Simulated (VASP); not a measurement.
# Tl (P6_3/mmc) in VASP: notebook

Tl is run at these levels: PBEsol; tasks: single point, relaxation of cell and atoms.

Program: VASP 6.6.1. These are calculated values, not measurements. Logs are shortened: lines on timing, memory, paths and dates and some standing lists are left out, and cuts for length are marked.

### 1 The cell of the first run

Symmetry: P6_3/mmc, No. 194, hexagonal system. The conventional cell has a = 3.499 Å, b = 3.499 Å, c = 5.402 Å, α = 90.00°, β = 90.00°, γ = 120.00°. Tl (site symmetry -6m2) has 12 Tl at 3.37 to 3.50 Å within 4.4 Å.

### 2 Single point, PBEsol

File INCAR:

```
SYSTEM = Tl
PREC = Accurate
ENCUT = 500
EDIFF = 1E-6
ISMEAR = -1
SIGMA = 0.1
LREAL = .FALSE.
LASPH = .TRUE.
NELM = 120
ALGO = Normal
ISIF = 2
LWAVE = .FALSE.
LCHARG = .FALSE.
GGA = PS
NBANDS = 20
GGA_COMPAT = .FALSE.
```

File KPOINTS:

```
regular mesh
0
G
  6 6 3
  0 0 0
```

File POSCAR:

```
Tl
1.0
    3.4990621563      0.0000000000      0.0000000000
   -1.7495310782      3.0302767168      0.0000000000
    0.0000000000      0.0000000000      5.4020601807
Tl
2
Direct
    0.3333333333      0.6666666667      0.2500000000
    0.6666666667      0.3333333333      0.7500000000
```

Potentials or basis: VASP PAW PBE potentials, release 64 (Tl_d).

On the command line:

```console
$ cat potpaw_PBE.64/Tl_d/POTCAR > POTCAR
$ mpirun -np 1 vasp_std > vasp.out
```

OUTCAR:

```text
SYSTEM = Tl
   PREC = Accurate
   ENCUT = 500
   EDIFF = 1E-6
   ISMEAR = -1
   LREAL = .FALSE.
   LASPH = .TRUE.
   NELM = 120
   ISIF = 2
   GGA = PS

 ion  position               nearest neighbor table
   1  0.333  0.667  0.250-   2 3.37   2 3.37   2 3.37   2 3.37   2 3.37   2 3.37
   2  0.667  0.333  0.750-   1 3.37   1 3.37   1 3.37   1 3.37   1 3.37   1 3.37

  LATTYP: Found a hexagonal cell.
 ALAT       =     3.4990621563
 C/A-ratio  =     1.5438594513

  Lattice vectors:

 A1 = (   3.4990621563,   0.0000000000,   0.0000000000)
 A2 = (  -1.7495310782,   3.0302767168,   0.0000000000)
 A3 = (   0.0000000000,   0.0000000000,   5.4020601807)

Analysis of symmetry for initial positions (statically):
=====================================================================
 Subroutine PRICEL returns:
 Original cell was already a primitive cell.

 Routine SETGRP: Setting up the symmetry group for a
 hexagonal supercell.

 Subroutine GETGRP returns: Found 24 space group operations
 (whereof 12 operations were pure point group operations)
 out of a pool of 24 trial point group operations.

The static configuration has the point symmetry D_3d.
 The point group associated with its full space group is D_6h.

Analysis of symmetry for dynamics (positions and initial velocities):
=====================================================================
 Subroutine PRICEL returns:
 Original cell was already a primitive cell.

 Routine SETGRP: Setting up the symmetry group for a
 hexagonal supercell.

 Subroutine GETGRP returns: Found 24 space group operations
 (whereof 12 operations were pure point group operations)
 out of a pool of 24 trial point group operations.

The dynamic configuration has the point symmetry D_3d.
 The point group associated with its full space group is D_6h.

 Subroutine INISYM returns: Found 24 space group operations
 (whereof 12 operations are pure point group operations),
 and found     1 'primitive' translations

----------------------------------------------------------------------------------------

                                     Primitive cell

  volume of cell :      57.2787

  direct lattice vectors                    reciprocal lattice vectors
     3.499062156  0.000000000  0.000000000     0.285790865  0.165001433  0.000000000
    -1.749531078  3.030276717  0.000000000     0.000000000  0.330002866  0.000000000
     0.000000000  0.000000000  5.402060181     0.000000000  0.000000000  0.185114561

  length of vectors
[... 67 lines left out ...]
   LSORBIT =      F    spin-orbit coupling
   LASPH  =      T    aspherical Exc in radial PAW
   ENCUT  =  500.0 eV  36.75 Ry    6.06 a.u.   6.38  6.38  9.85*2*pi/ulx,y,z
   NELM   =    120;   NELMIN=  2; NELMDL= -5     # of ELM steps
   EDIFF  = 0.1E-05   stopping-criterion for ELM
   LREAL  =      F    real-space projection
   EDIFFG = 0.1E-04   stopping-criterion for IOM
   NSW    =      0    number of steps for IOM
   IBRION =     -1    ionic relax: 0-MD 1-quasi-New 2-CG
   NFREE  =      0    steps in history (QN), initial steepest desc. (CG)
   ISIF   =      2    stress and relaxation
   ISYM   =      2    0-nonsym 1-usesym 2-fastsym
   POTIM  = 0.5000    time-step for ionic-motion
   TEBEG  =    0.0;   TEEND  =   0.0 temperature during run
   PSTRESS=    0.0 pullay stress
   NELECT =      26.0000    total number of electrons
   NUPDOWN=      -1.0000    fix difference up-down
   EMIN   =  10.00;   EMAX   =-10.00  energy-range for DOS
   EFERMI =   0.00;   METHOD = LEGACY
   ISMEAR =    -1;   SIGMA  =   0.10  broadening in eV -4-tet -1-fermi 0-gaus
   EFERMI_NEDOS =   21; number of points for ismear=-14 and -15
   IALGO  =     38    algorithm
   IMIX   =      4    mixing-type and parameters
     AMIX     =   0.40;   BMIX     =  1.00
     AMIX_MAG =   1.60;   BMIX_MAG =  1.00
  volume/ion in A,a.u.               =      28.64       193.27
  Fermi-wavevector in a.u.,A,eV,Ry     =   1.258157  2.377572 21.537464  1.582959
  Thomas-Fermi vector in A             =   2.391780
   LORBIT       =      0    0 simple, 1 ext, 2 COOP (PROOUT), +10 PAW based schemes
   GGA     = PS    functional components
   LHFCALC =     F    Hartree Fock is set to
   AEXX    =    0.0000 exact exchange contribution
   IVDW    =     0    specifies the selected vdW correction
   LEPSILON=     F    determine dielectric tensor
   LRPA    =     F    only Hartree local field effects (RPA)
 non-spin polarized calculation
  energy-cutoff  :      500.00
  volume of cell :       57.28
 maximum number of plane-waves:      1472
 NGX is ok and might be reduce to    28

 number of electron      25.9999996 magnetization

 Free energy of the ion-electron system (eV)
  ---------------------------------------------------
  ext. energy  EPLUGINS =         0.00000000
  ---------------------------------------------------
  free energy    TOTEN  =        -5.25934188 eV

  energy without entropy =       -5.20990141  energy(sigma->0) =       -5.23462165

 E-fermi :   6.2138     XC(G=0): -10.3589

 val. band max:        6.1707358278   @ k =   0.3333   0.0000   0.0000
 cond. band min:       6.2476586392   @ k =   0.3333   0.1667   0.3333
 fundamental gap:      0.0769228114
 Fermi energy:         6.2138039420

 k-point     1 :       0.0000    0.0000    0.0000
  band No.  band energies     occupation
      1      -5.3811      2.00000
      2      -5.1142      2.00000
      3      -5.1142      2.00000
      4      -5.1124      2.00000
      5      -5.0536      2.00000
      6      -5.0536      2.00000
[... 311 lines left out ...]
     19      15.5134      0.00000
     20      19.9003      0.00000

------------------------ aborting loop because EDIFF is reached ----------------------------------------

  FORCE on cell =-STRESS in cart. coord.  units (eV):
  Direction    XX          YY          ZZ          XY          YZ          ZX
  --------------------------------------------------------------------------------------
  -------------------------------------------------------------------------------------
  Total       -0.0146664     -0.0146664     -0.0321135      0.0000000     -0.0000000      0.0000000
  in kB       -0.4102412     -0.4102412     -0.8982645      0.0000000     -0.0000000      0.0000000
  external PRESSURE =      -0.5729156 kB  Pullay stress =       0.0000000 kB

 VOLUME and BASIS-vectors are now :
 -----------------------------------------------------------------------------
  energy-cutoff  :      500.00
  volume of cell :       57.28
      direct lattice vectors                 reciprocal lattice vectors
     3.499062156  0.000000000  0.000000000     0.285790865  0.165001433  0.000000000
    -1.749531078  3.030276717  0.000000000     0.000000000  0.330002866  0.000000000
     0.000000000  0.000000000  5.402060181     0.000000000  0.000000000  0.185114561

 POSITION                                       TOTAL-FORCE (eV/Angst)
 -----------------------------------------------------------------------------------
     -0.00000      2.02018      1.35052         0.000000     -0.000000      0.000000
      1.74953      1.01009      4.05155        -0.000000      0.000000      0.000000
 -----------------------------------------------------------------------------------
    total drift:                               -0.000000      0.000000      0.000000

  FREE ENERGIE OF THE ION-ELECTRON SYSTEM (eV)
  ---------------------------------------------------
  free  energy   TOTEN  =        -5.2593418798 eV

  energy  without entropy=       -5.2099014133  energy(sigma->0) =       -5.23462165
```

stdout:

```text
POSCAR found type information on POSCAR Tl
 POSCAR found :  1 types and       2 ions
 scaLAPACK will be used
 -----------------------------------------------------------------------------
|                                                                             |
|                                                                             |
|     You enforced a specific xc type in the INCAR file but a different       |
|     I HOPE YOU KNOW WHAT YOU ARE DOING!                                     |
|                                                                             |
 -----------------------------------------------------------------------------

 LDA part: xc-table for (Slater+PW92), standard interpolation
 POSCAR, INCAR and KPOINTS ok, starting setup
 FFT: planning ... GRIDC
 FFT: planning ... GRID_SOFT
 FFT: planning ... GRID
 WAVECAR not read
 entering main loop
```

It took 15 s on 1 thread of Intel Xeon (Emerald Rapids), shared host; peak memory 0.17 GiB.

What came out:

```yaml
Free_energy: -5.2593 eV
Pressure: -0.1 GPa
Band_gap_on_the_k_mesh: zero (bands 13 and 14 overlap by 2.69 eV)
```

Caveat: the k points lie up to 0.39 Å⁻¹ apart, too coarse for converged energies and pressures of a metal; the PAW data sets were made with another functional, which shifts forces and pressure a little; spin-orbit coupling is left out, which moves the levels of the heavy elements.

### 3 Relaxation of cell and atoms, PBEsol

This run uses another cell than the first one, of 28.57 Å³/atom.

File INCAR:

```
ALGO = Normal
EDIFF = 1E-7
EDIFFG = -0.01
ENCUT = 500
GGA = PS
GGA_COMPAT = False
IBRION = 2
ISIF = 3
ISMEAR = -1
LASPH = True
LCHARG = False
LREAL = False
LWAVE = False
NELM = 120
NELMIN = 4
NSW = 60
PREC = Accurate
SIGMA = 0.1
```

File KPOINTS:

```
k-points
0
Gamma
  6 6 3
```

File POSCAR:

```
Tl
1.0
    3.4560000000      0.0000000000      0.0000000000
   -1.7280000000      2.9929838000      0.0000000000
    0.0000000000      0.0000000000      5.5250000000
Tl
2
Direct
    0.3333333300      0.6666666700      0.2500000000
    0.6666666700      0.3333333300      0.7500000000
```

Potentials or basis: VASP PAW PBE potentials, release 64 (Tl_d).

On the command line:

```console
$ cat potpaw_PBE.64/Tl_d/POTCAR > POTCAR
$ mpirun -np 1 vasp_std > vasp.out
```

Run time: 45 s. Hardware: 1 thread of Intel Xeon 8481C, shared host; peak memory 0.17 GiB.

Results (log left out):

- Free energy: -5.2593 eV
- Relaxed volume: 28.61 Å³/atom
- Relaxed cell: a = 3.499 Å, b = 3.499 Å, c = 5.398 Å, α = 90.00°, β = 90.00°, γ = 120.00°
- Space group after relaxing (to 0.1 Å): P6_3/mmc (No. 194)
- Energy gained by relaxing: 4.4 meV/atom
- Ionic steps: 5
- Pressure after relaxing: 0.0 GPa
- Band gap on the k mesh: zero (bands 13 and 14 overlap by 2.69 eV)

The path:
```tsv
step	energy change (eV)	largest force (eV/Å)	pressure (GPa)	volume (Å³)
1	0.0000	0.0000	-0.07	57.15
2	-0.0068	0.0000	0.04	57.05
3	-0.0087	0.0000	0.16	56.95
4	-0.0087	0.0000	0.17	56.94
5	-0.0089	0.0000	-0.01	57.23
```

Final structure:
```
Tl
1.0
     3.49872    0.00000    0.00000
    -1.74936    3.02998    0.00000
     0.00000    0.00000    5.39838
Tl
2
Cartesian
  0.0000 2.0200 1.3496
  1.7494 1.0100 4.0488
```

Levels at points of the mesh, in eV from the Fermi level:
```tsv
k point	band 11	band 12	band 13	band 14	band 15	band 16
(0.00, 0.00, 0.00)	-9.91	-4.62	-2.59	7.69	7.69	9.87
(0.50, 0.00, 0.00)	-5.79	-4.66	-0.37	0.92	1.50	3.71
```

Caveat: the k points lie up to 0.39 Å⁻¹ apart in the final cell, too coarse for converged energies and pressures of a metal; the PAW data sets were made with another functional, which shifts forces and pressure a little; spin-orbit coupling is left out, which moves the levels of the heavy elements.

The gap in the log of VASP goes by the Fermi energy; the results here count the filled bands.